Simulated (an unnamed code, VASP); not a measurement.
**Al2NF3 in VASP and in the unnamed code**

```
Al N F
1.0
     2.52830   -4.00191    0.00000
     2.52830    4.00191    0.00000
     0.00000    0.00000    3.58286
Al N F
2 1 3
Direct
  0.00000 0.50000 0.50000
  0.50000 0.00000 0.50000
  0.50000 0.50000 0.00000
  0.19840 0.80160 0.00000
  0.80160 0.19840 0.00000
  0.00000 0.00000 0.50000
```

Change from the starting cell: species swapped into the CeGa2Cu3 type (Cmmm, No. 65).

Alike in both runs: functional PBE; k mesh 10 × 10 × 10; occupations gaussian, width 0.1 eV; collinear spin.

The unnamed code relaxed the structure, and its values are those at the end. VASP's run is a single point on that final structure, the one shown.

|  | VASP | unnamed code |
| --- | --- | --- |
| version | VASP 6.6.1 | unnamed code |
| potentials or method | VASP PAW PBE potentials, release 64 (Al, N, F) | scalar-relativistic, plane waves, PAW |
| plane-wave cutoff (eV) | 600 | 420 |
| valence electrons in the cell | 32 | 32 |

```tsv
	VASP	unnamed code	unnamed code less VASP
gap on the k mesh at the Fermi level (eV)	none	none	-
pressure (GPa)	-0.3	0.0	+0.33
rms of the force components (eV/Å)	0.003	0.000	-0.0029
net moment per atom (μB)	0.34	0.34	0.000
size of the moment on the site where the two differ most (μB)	1.38	1.76	+0.379
```

Site moments also hang on the region over which each program counts them. A gap of «none» marks a metal or a gap that the smearing closes. The functional is the same, so the differences come from potentials, cutoffs and numerics.

Time and hardware:

|  | VASP | unnamed code |
| --- | --- | --- |
| wall time | not given | 8.8 min |
| run on | 4 cores (one MPI rank each) | 1 thread |
| processor | Intel Xeon 6975P-C (Granite Rapids) | Intel Xeon at 2.5 GHz (Skylake/Cascade Lake) |
| launch command | `mpirun -np 4 vasp_std > vasp.out` | `dft run input.yaml --threads 1 --pin off --max-ram 2560MiB --backend cpu --events-out ev --progress --plain --runs-dir out` |

Each run was timed once on a host shared with other jobs, which can slow it. The unnamed code's time covers its whole relaxation, of 6 steps. The unnamed code was a development build. These times show the scale of the cost.
